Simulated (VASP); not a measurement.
Set up this calculation in VASP 6.6.1, as the native input.

```
Task                   : single point
Functional             : r2SCAN
Potentials or basis    : VASP PAW PBE potentials, release 64 (Be, Te)
Cutoff                 : 660 eV
k mesh                 : 4 × 4 × 4
Occupations            : gaussian, width 0.01 eV
Spin                   : no spin polarisation
Dipole correction      : no
Further INCAR settings : ALGO = Normal; EDIFF = 1e-06; NBANDS = 11
```

The system is BeTe.

```
CELL_PARAMETERS angstrom
0.00000 2.82862 2.82862
2.82862 0.00000 2.82862
2.82862 2.82862 0.00000
ATOMIC_POSITIONS crystal
Be 0.00000 0.00000 0.00000
Te 0.25000 0.25000 0.25000
```

One way to write it, as run:

POSCAR

```
BeTe
1.0
    0.0000000000      2.8286228760      2.8286228760
    2.8286228760      0.0000000000      2.8286228760
    2.8286228760      2.8286228760      0.0000000000
Be Te
1 1
Direct
    0.0000000000      0.0000000000      0.0000000000
    0.2500000000      0.2500000000      0.2500000000
```

INCAR.step1

```
PREC = Accurate
ENCUT = 660
ISMEAR = 0
SIGMA = 0.01
LREAL = F
LASPH = T
NELM = 120
NBANDS = 11
GGA = PE
ALGO = Normal
EDIFF = 1E-5
LWAVE = T
LCHARG = F
GGA_COMPAT = F
```

INCAR.step2

```
PREC = Accurate
ENCUT = 660
EDIFF = 1E-6
ISMEAR = 0
SIGMA = 0.01
LREAL = F
LASPH = T
NELM = 120
ALGO = Normal
ISIF = 2
LWAVE = F
LCHARG = F
METAGGA = R2SCAN
LMIXTAU = T
NBANDS = 11
ISTART = 1
GGA_COMPAT = F
```

KPOINTS

```
regular mesh
0
Gamma
  4 4 4
```

Potentials or basis: VASP PAW PBE potentials, release 64 (Be, Te).

The run is started by

```console
$ cat potpaw_PBE.64/Be/POTCAR potpaw_PBE.64/Te/POTCAR > POTCAR
$ cp INCAR.step1 INCAR
$ mpirun -np 1 vasp_std > vasp.out
$ cp INCAR.step2 INCAR
$ mpirun -np 1 vasp_std > vasp.out
```

It gave:

```json
{"Pressure": "0.6 GPa", "Band gap on the k mesh": "2.36 eV, indirect (least direct gap 4.02 eV)"}
```

Caveat: the k points lie up to 0.48 Å⁻¹ apart; the PAW data sets were made with another functional, which shifts forces and pressure a little; spin-orbit coupling is left out, which moves the levels of the heavy elements.

Run time: 77 s on 1 thread of Intel Xeon 8259CL, on a shared host, peak memory 0.22 GiB.
